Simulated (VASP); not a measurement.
# K in VASP: a series of runs

The runs below take K through single point, with PBE.

All numbers are computed with VASP 6.6.1; they aren't measurements. Logs are shortened: lines on timing, memory, paths and dates and some standing lists are left out, and cuts for length are marked.

### Step 1. The cell of the first run

The structure is trigonal, space group R-3m (No. 166). The conventional cell has a = 4.718 Å, b = 4.718 Å, c = 32.319 Å, α = 90.00°, β = 90.00°, γ = 120.00°. K (site symmetry 3m) has 12 K at 4.33 to 4.72 Å within 5.7 Å.

### Step 2. Single point, PBE (strained)

Contents of INCAR:

```
PREC = Accurate
ENCUT = 520
EDIFF = 1E-6
ISMEAR = 0
SIGMA = 0.1
LREAL = F
LASPH = T
NELM = 100
ALGO = Normal
ISIF = 2
LWAVE = F
LCHARG = F
GGA = PE
NBANDS = 20
```

Contents of KPOINTS:

```
Automatic mesh
0
Gamma
  12 12 12
```

Contents of POSCAR:

```
K
1.0
    2.3588476691      1.3618813367     10.7731285821
   -2.3588476691      1.3618813367     10.7731285821
    0.0000000000     -2.7237626735     10.7731285821
K
3
Direct
    0.0000000000      0.0000000000      0.0000000000
    0.7812493278      0.7812493278      0.7812493278
    0.2187506722      0.2187506722      0.2187506722
```

Potentials or basis: VASP PAW PBE potentials, release 64 (K_sv).

The run is started by

```sh
> cat potpaw_PBE.64/K_sv/POTCAR > POTCAR
> mpirun -np 1 vasp_std > vasp.out
```

OUTCAR:

```text
PREC = Accurate
   ENCUT = 520
   EDIFF = 1E-6
   ISMEAR = 0
   LREAL = F
   LASPH = T
   NELM = 100
   ISIF = 2
   GGA = PE

 ion  position               nearest neighbor table
   1  0.000  0.000  0.000-
   2  0.781  0.781  0.781-
   3  0.219  0.219  0.219-

  LATTYP: Found a trigonal (rhomboedric) cell.
 ALAT       =    11.1121187245
 COS(alpha) =     0.9098769167

  Lattice vectors:

 A1 = (   2.3588476691,   1.3618813367,  10.7731285821)
 A2 = (  -2.3588476691,   1.3618813367,  10.7731285821)
 A3 = (   0.0000000000,  -2.7237626735,  10.7731285821)

Analysis of symmetry for initial positions (statically):
=====================================================================
 Subroutine PRICEL returns:
 Original cell was already a primitive cell.

 Routine SETGRP: Setting up the symmetry group for a
 trigonal (rhombohedral) supercell.

 Subroutine GETGRP returns: Found 12 space group operations
 (whereof 12 operations were pure point group operations)
 out of a pool of 12 trial point group operations.

The static configuration has the point symmetry D_3d.

Analysis of symmetry for dynamics (positions and initial velocities):
=====================================================================
 Subroutine PRICEL returns:
 Original cell was already a primitive cell.

 Routine SETGRP: Setting up the symmetry group for a
 trigonal (rhombohedral) supercell.

 Subroutine GETGRP returns: Found 12 space group operations
 (whereof 12 operations were pure point group operations)
 out of a pool of 12 trial point group operations.

The dynamic configuration has the point symmetry D_3d.

 Subroutine INISYM returns: Found 12 space group operations
 (whereof 12 operations are pure point group operations),
 and found     1 'primitive' translations

----------------------------------------------------------------------------------------

                                     Primitive cell

  volume of cell :     207.6502

  direct lattice vectors                    reciprocal lattice vectors
     2.358847669  1.361881337 10.773128582     0.211967906  0.122379727  0.030941182
    -2.358847669  1.361881337 10.773128582    -0.211967906  0.122379727  0.030941182
     0.000000000 -2.723762674 10.773128582     0.000000000 -0.244759455  0.030941182

  length of vectors
    11.112118725 11.112118725 11.112118725     0.246707413  0.246707413  0.246707413

  position of ions in fractional coordinates (direct lattice)
     0.000000000  0.000000000  0.000000000
     0.781249328  0.781249328  0.781249328
     0.218750672  0.218750672  0.218750672

  ion indices of the primitive-cell ions
   primitive index   ion index
                 1           1
                 2           2
                 3           3

----------------------------------------------------------------------------------------

 KPOINTS: Automatic mesh

Automatic generation of k-mesh.
 Grid dimensions read from file:
 generate k-points for:   12   12   12

 Generating k-lattice:

  Cartesian coordinates                     Fractional coordinates (reciprocal lattice)
     0.017663992  0.010198311  0.002578432     0.083333333 -0.000000000  0.000000000
    -0.017663992  0.010198311  0.002578432    -0.000000000  0.083333333  0.000000000
     0.000000000 -0.020396621  0.002578432     0.000000000  0.000000000  0.083333333

  Length of vectors
     0.020558951  0.020558951  0.020558951

  Shift w.r.t. Gamma in fractional coordinates (k-lattice)
     0.000000000  0.000000000  0.000000000

 Subroutine IBZKPT returns following result:
 ===========================================

 Found    189 irreducible k-points:

 Following reciprocal coordinates:
            Coordinates               Weight
  0.000000  0.000000  0.000000      1.000000
  0.083333  0.000000  0.000000      6.000000
  0.166667 -0.000000 -0.000000      6.000000
  0.250000  0.000000 -0.000000      6.000000
  0.333333 -0.000000 -0.000000      6.000000
  0.416667 -0.000000 -0.000000      6.000000
[... 16 lines left out ...]
  0.500000  0.166667  0.000000     12.000000
 -0.416667  0.166667  0.000000     12.000000
 [... further k-points ...]
   k-points           NKPTS =    189   k-points in BZ     NKDIM =    189   number of bands    NBANDS=     20
   number of dos      NEDOS =    301   number of ions     NIONS =      3
   total plane-waves  NPLWV = 592704
   dimension x,y,z NGX =    84 NGY =   84 NGZ =   84
   dimension x,y,z NGXF=   168 NGYF=  168 NGZF=  168
   ions per type =               3
   NGX,Y,Z   is equivalent  to a cutoff of  12.57, 12.57, 12.57 a.u.
   NGXF,Y,Z  is equivalent  to a cutoff of  25.13, 25.13, 25.13 a.u.
 SYSTEM =  unknown system
   PREC   = accura    normal or accurate (medium, high low for compatibility)
   ISTART =      0    job   : 0-new  1-cont  2-samecut
   ICHARG =      2    charge: 1-file 2-atom 10-const
   ISPIN  =      1    spin polarized calculation?
   LNONCOLLINEAR =      F non collinear calculations
   LSORBIT =      F    spin-orbit coupling
   LASPH  =      T    aspherical Exc in radial PAW
   ENCUT  =  520.0 eV  38.22 Ry    6.18 a.u.  20.66 20.66 20.66*2*pi/ulx,y,z
   NELM   =    100;   NELMIN=  2; NELMDL= -5     # of ELM steps
   EDIFF  = 0.1E-05   stopping-criterion for ELM
   LREAL  =      F    real-space projection
   EDIFFG = 0.1E-04   stopping-criterion for IOM
   NSW    =      0    number of steps for IOM
   IBRION =     -1    ionic relax: 0-MD 1-quasi-New 2-CG
   NFREE  =      0    steps in history (QN), initial steepest desc. (CG)
   ISIF   =      2    stress and relaxation
   ISYM   =      2    0-nonsym 1-usesym 2-fastsym
   POTIM  = 0.5000    time-step for ionic-motion
   TEBEG  =    0.0;   TEEND  =   0.0 temperature during run
   PSTRESS=    0.0 pullay stress
   NELECT =      27.0000    total number of electrons
   NUPDOWN=      -1.0000    fix difference up-down
   EMIN   =  10.00;   EMAX   =-10.00  energy-range for DOS
   EFERMI =   0.00;   METHOD = LEGACY
   ISMEAR =     0;   SIGMA  =   0.10  broadening in eV -4-tet -1-fermi 0-gaus
   EFERMI_NEDOS =   21; number of points for ismear=-14 and -15
   IALGO  =     38    algorithm
   IMIX   =      4    mixing-type and parameters
     AMIX     =   0.40;   BMIX     =  1.00
     AMIX_MAG =   1.60;   BMIX_MAG =  1.00
  volume/ion in A,a.u.               =      69.22       467.10
  Fermi-wavevector in a.u.,A,eV,Ry     =   0.829377  1.567295  9.358988  0.687866
  Thomas-Fermi vector in A             =   1.941914
   LORBIT       =      0    0 simple, 1 ext, 2 COOP (PROOUT), +10 PAW based schemes
   GGA     = PE    functional components
   LHFCALC =     F    Hartree Fock is set to
   AEXX    =    0.0000 exact exchange contribution
   IVDW    =     0    specifies the selected vdW correction
   LEPSILON=     F    determine dielectric tensor
   LRPA    =     F    only Hartree local field effects (RPA)
 non-spin polarized calculation
 Gauss-broadening in eV      SIGMA  =   0.10
  energy-cutoff  :      520.00
  volume of cell :      207.65
 maximum number of plane-waves:      5636
   NGX = 41   NGY = 41   NGZ = 41

 number of electron      27.0000001 magnetization

 Free energy of the ion-electron system (eV)
  ---------------------------------------------------
  ext. energy  EPLUGINS =         0.00000000
  ---------------------------------------------------
  free energy    TOTEN  =        -3.11633893 eV

  energy without entropy =       -3.10652895  energy(sigma->0) =       -3.11143394

 E-fermi :   0.0331     XC(G=0):  -5.7970

 val. band max:        0.0296254760   @ k =  -0.3333   0.5000   0.1667
 cond. band min:       0.0398298084   @ k =  -0.2500   0.3333   0.2500
 fundamental gap:      0.0102043324
 Fermi energy:         0.0330973282

 k-point     1 :       0.0000    0.0000    0.0000
  band No.  band energies     occupation
      1     -32.0943      2.00000
      2     -32.0728      2.00000
      3     -32.0671      2.00000
      4     -15.6036      2.00000
      5     -15.5984      2.00000
      6     -15.5524      2.00000
[... 12 lines left out ...]
     19       3.9648      0.00000
     20       4.0092      0.00000

 k-point     2 :       0.0833    0.0000    0.0000
  band No.  band energies     occupation
      1     -32.0942      2.00000
      2     -32.0726      2.00000
      3     -32.0670      2.00000
      4     -15.6037      2.00000
      5     -15.5973      2.00000
      6     -15.5552      2.00000
[... 12 lines left out ...]
     19       3.7520      0.00000
     20       4.0083      0.00000

 k-point     3 :       0.1667   -0.0000   -0.0000
  band No.  band energies     occupation
      1     -32.0937      2.00000
      2     -32.0719      2.00000
      3     -32.0669      2.00000
      4     -15.6033      2.00000
      5     -15.5958      2.00000
      6     -15.5628      2.00000
[... 12 lines left out ...]
     19       3.2792      0.00000
     20       3.8722      0.00000

 k-point     4 :       0.2500    0.0000   -0.0000
  band No.  band energies     occupation
      1     -32.0931      2.00000
      2     -32.0710      2.00000
      3     -32.0667      2.00000
      4     -15.6021      2.00000
      5     -15.5970      2.00000
      6     -15.5733      2.00000
[... 12 lines left out ...]
     19       2.7784      0.00000
     20       3.5103      0.00000

 k-point     5 :       0.3333   -0.0000   -0.0000
  band No.  band energies     occupation
      1     -32.0924      2.00000
      2     -32.0699      2.00000
      3     -32.0666      2.00000
      4     -15.6021      2.00000
      5     -15.6009      2.00000
      6     -15.5839      2.00000
[... 12 lines left out ...]
     19       2.5780      0.00000
     20       3.2027      0.00000

 k-point     6 :       0.4167   -0.0000   -0.0000
  band No.  band energies     occupation
      1     -32.0920      2.00000
      2     -32.0690      2.00000
      3     -32.0666      2.00000
      4     -15.6069      2.00000
      5     -15.6024      2.00000
      6     -15.5914      2.00000
[... 12 lines left out ...]
     19       2.5876      0.00000
     20       3.0081      0.00000

 k-point     7 :       0.5000    0.0000   -0.0000
  band No.  band energies     occupation
      1     -32.0918      2.00000
      2     -32.0686      2.00000
      3     -32.0667      2.00000
      4     -15.6090      2.00000
      5     -15.6034      2.00000
      6     -15.5940      2.00000
[... 12 lines left out ...]
     19       2.5919      0.00000
     20       2.9486      0.00000
[... 277 lines left out ...]
 k-point    20 :       0.2500    0.1667    0.0000
  band No.  band energies     occupation
      1     -32.0933      2.00000
      2     -32.0713      2.00000
      3     -32.0667      2.00000
      4     -15.6059      2.00000
      5     -15.5923      2.00000
      6     -15.5675      2.00000
[... 12 lines left out ...]
     19       3.0467      0.00000
     20       3.6213      0.00000

 k-point    21 :       0.3333    0.1667   -0.0000
  band No.  band energies     occupation
      1     -32.0927      2.00000
      2     -32.0705      2.00000
      3     -32.0666      2.00000
      4     -15.6033      2.00000
      5     -15.5950      2.00000
      6     -15.5758      2.00000
[... 12 lines left out ...]
     19       2.7623      0.00000
     20       3.3343      0.00000

 k-point    22 :       0.4167    0.1667   -0.0000
  band No.  band energies     occupation
      1     -32.0922      2.00000
      2     -32.0695      2.00000
      3     -32.0666      2.00000
      4     -15.6005      2.00000
      5     -15.5983      2.00000
      6     -15.5856      2.00000
[... 12 lines left out ...]
     19       2.4933      0.00000
     20       2.9456      0.00000

 k-point    23 :       0.5000    0.1667    0.0000
  band No.  band energies     occupation
      1     -32.0918      2.00000
      2     -32.0686      2.00000
      3     -32.0667      2.00000
      4     -15.6032      2.00000
      5     -15.5972      2.00000
      6     -15.5921      2.00000
[... 12 lines left out ...]
     19       2.2627      0.00000
     20       2.5513      0.00000

 k-point    24 :      -0.4167    0.1667    0.0000
  band No.  band energies     occupation
      1     -32.0917      2.00000
      2     -32.0682      2.00000
      3     -32.0668      2.00000
      4     -15.6049      2.00000
      5     -15.6002      2.00000
      6     -15.5903      2.00000
[... 12 lines left out ...]
     19       2.2228      0.00000
     20       2.4214      0.00000

 [... further k-points ...]

------------------------ aborting loop because EDIFF is reached ----------------------------------------

  FORCE on cell =-STRESS in cart. coord.  units (eV):
  Direction    XX          YY          ZZ          XY          YZ          ZX
  --------------------------------------------------------------------------------------
  -------------------------------------------------------------------------------------
  Total        0.2057467      0.2057467      0.6967415      0.0000000     -0.0000000      0.0000000
  in kB        1.5874908      1.5874908      5.3758851      0.0000000     -0.0000000      0.0000000
  external PRESSURE =       2.8502889 kB  Pullay stress =       0.0000000 kB

 VOLUME and BASIS-vectors are now :
 -----------------------------------------------------------------------------
  energy-cutoff  :      520.00
  volume of cell :      207.65
      direct lattice vectors                 reciprocal lattice vectors
     2.358847669  1.361881337 10.773128582     0.211967906  0.122379727  0.030941182
    -2.358847669  1.361881337 10.773128582    -0.211967906  0.122379727  0.030941182
     0.000000000 -2.723762674 10.773128582     0.000000000 -0.244759455  0.030941182

 POSITION                                       TOTAL-FORCE (eV/Angst)
 -----------------------------------------------------------------------------------
      0.00000      0.00000      0.00000         0.000000      0.000000     -0.000000
      0.00000     -0.00000     25.24950         0.000000      0.000000     -0.108633
      0.00000     -0.00000      7.06989         0.000000     -0.000000      0.108633
 -----------------------------------------------------------------------------------
    total drift:                                0.000000     -0.000000      0.000000

  FREE ENERGIE OF THE ION-ELECTRON SYSTEM (eV)
  ---------------------------------------------------
  free  energy   TOTEN  =        -3.1163389316 eV

  energy  without entropy=       -3.1065289522  energy(sigma->0) =       -3.11143394
```

Run time: 75 min. Hardware: 1 thread of Intel Xeon Platinum 8375C at 2.90GHz (Ice Lake), shared host; peak memory 1.4 GiB.

Results:

```yaml
Free_energy: -3.1163 eV
Pressure: 0.3 GPa
Largest_force: 0.109 eV/Å
Band_gap_on_the_k_mesh: zero (an odd number of electrons rules out a gap without spin polarisation)
```

Forces in eV/Å, atoms in the order of the input:
```
K    0.000  0.000  0.000
K    0.000  0.000 -0.109
K    0.000  0.000  0.109
```

Caveat: the cell differs from its parent crystal (strained).

### Step 3. Single point, PBE

This run uses another cell than the first one, of 73.82 Å³/atom.

Contents of INCAR:

```
ALGO = Normal
EDIFF = 1E-6
ENCUT = 520
GGA = PE
ISIF = 2
ISMEAR = 0
ISYM = 0
LASPH = T
LCHARG = F
LREAL = F
LWAVE = F
NBANDS = 20
NELM = 80
PREC = Accurate
SIGMA = 0.1
```

Contents of KPOINTS:

```
k-points
0
Gamma
  9 9 3
```

Contents of POSCAR:

```
K
1.0
    4.7194416916      0.0000000000      0.0000000000
   -2.3597208458      4.0871563966      0.0000000000
    2.3597208458      1.3623854655     11.4812252116
K
3
Direct
    0.0000000000      0.0000000000      0.0000000000
    0.4444210582      0.2222105291      0.3333684127
    0.5555789418      0.7777894709      0.6666315873
```

Potentials or basis: VASP PAW PBE potentials, release 64 (K_sv).

The run is started by

```sh
> cat potpaw_PBE.64/K_sv/POTCAR > POTCAR
> mpirun -np 1 vasp_std > vasp.out
```

Wall time 2.4 min (1 thread of Intel Xeon 6975P-C (Granite Rapids), shared host); peak memory 0.59 GiB.

Results (log left out):

| Item | Value |
| --- | --- |
| Free energy | -3.1476 eV |
| Pressure | 0.0 GPa |
| Band gap on the k mesh | zero (an odd number of electrons rules out a gap without spin polarisation) |

Stress tensor (GPa, compression positive):
```
-0.05 -0.01  0.02
-0.01 -0.03  0.01
 0.02  0.01  0.07
```

Levels at points of the mesh, in eV from the Fermi level:
```csv
k point,band 12,band 13,band 14,band 15,band 16,band 17
"(0.00, 0.00, 0.00)",-15.61,-2.19,-0.94,-0.94,1.98,1.98
```

### Step 4. Single point, PBE (uniaxial strain along a: -2.0 %)

Contents of INCAR:

```
ALGO     = Fast           # electronic algorithm
EDIFF    = 1E-6           # SCF threshold, eV
ENCUT    = 520            # plane-wave cutoff, eV
GGA      = PE             # functional
ISIF     = 2              # what is computed and relaxed
ISMEAR   = 0              # smearing method
LASPH    = T              # aspherical terms in the spheres
LCHARG   = F              # write CHGCAR
LREAL    = F              # projectors in reciprocal space
LWAVE    = F              # write WAVECAR
NBANDS   = 50             # bands
NELM     = 100            # most SCF steps
PREC     = Accurate       # precision mode
SIGMA    = 0.1            # smearing width, eV
```

Contents of KPOINTS:

```
k-points
0
Gamma
  9 9 1
```

Contents of POSCAR:

```
K
1.0
    4.6250454692      0.0000000000      0.0000000000
   -2.3125227346      4.1075856167      0.0000000000
    0.0000000000      0.0000000000     34.6158316660
K
9
Direct
    0.0000000000      0.0000000000      0.0000000000
    0.0000000000      0.0000000000      0.7777896043
    0.3333333333      0.6666666667      0.8888770624
    0.6666666667      0.3333333333      0.3333333333
    0.6666666667      0.3333333333      0.1111229376
    0.0000000000      0.0000000000      0.2222103957
    0.3333333333      0.6666666667      0.6666666667
    0.3333333333      0.6666666667      0.4444562709
    0.6666666667      0.3333333333      0.5555437291
```

The run is started by

```sh
> cat potpaw_PBE.64/K_sv/POTCAR > POTCAR
> mpirun -np 1 vasp_std > vasp.out
```

Wall time 20 min (1 thread of Intel Xeon Platinum 8559C (Emerald Rapids), shared host); peak memory 1 GiB.

The run converged. Its results:

```
Free energy            : -9.4396 eV
Pressure               : 0.0 GPa
Largest force          : 0.006 eV/Å
Band gap on the k mesh : zero (an odd number of electrons rules out a gap without spin polarisation)
```

Forces in eV/Å, atoms in the order of the input:
```
K    0.000  0.000  0.000
K    0.000  0.006  0.000
K    0.000 -0.006  0.000
K    0.000  0.000  0.000
K    0.000  0.006  0.000
K    0.000 -0.006  0.000
K    0.000  0.000  0.000
K    0.000  0.006  0.000
K    0.000 -0.006  0.000
```

Stress tensor (GPa, compression positive):
```
 0.10  0.00  0.00
 0.00 -0.03  0.01
 0.00  0.01  0.04
```

Levels at points of the mesh, in eV from the Fermi level:
| k point | band 37 | band 38 | band 39 | band 40 | band 41 | band 42 | band 43 | band 44 | band 45 | band 46 |
| --- | --- | --- | --- | --- | --- | --- | --- | --- | --- | --- |
| (0.00, 0.00, 0.00) | -2.18 | -2.03 | -2.03 | -1.61 | -1.61 | -0.94 | -0.94 | -0.09 | -0.09 | 0.93 |

Caveat: the cell differs from its parent crystal (uniaxial strain along a: -2.0 %).

### Step 5. Summary

```tsv
cell	k mesh	gap on the mesh (eV)	pressure (GPa)	largest force (eV/Å)
a = 11.112 Å, angles 24.5°, 3 atoms, atomic positions A	12 × 12 × 12	none	0.3	0.11
a = 4.719, b = 4.719, c = 11.800 Å, angles 90.0, 78.5, 120.0°, 3 atoms, atomic positions B	9 × 9 × 3	none	0.0	-
a = 4.625, b = 4.714, c = 34.616 Å, angles 90.0, 90.0, 119.4°, 9 atoms, atomic positions C	9 × 9 × 1	none	0.0	0.01
```

Alike in all rows: task single point; level PBE; potentials or basis VASP PAW PBE potentials, release 64 (K_sv); no spin polarisation; cutoff (eV) 520; smearing gaussian 0.1 eV.

Total energies depend on the potentials used, so only differences within one code and one set of settings carry meaning.
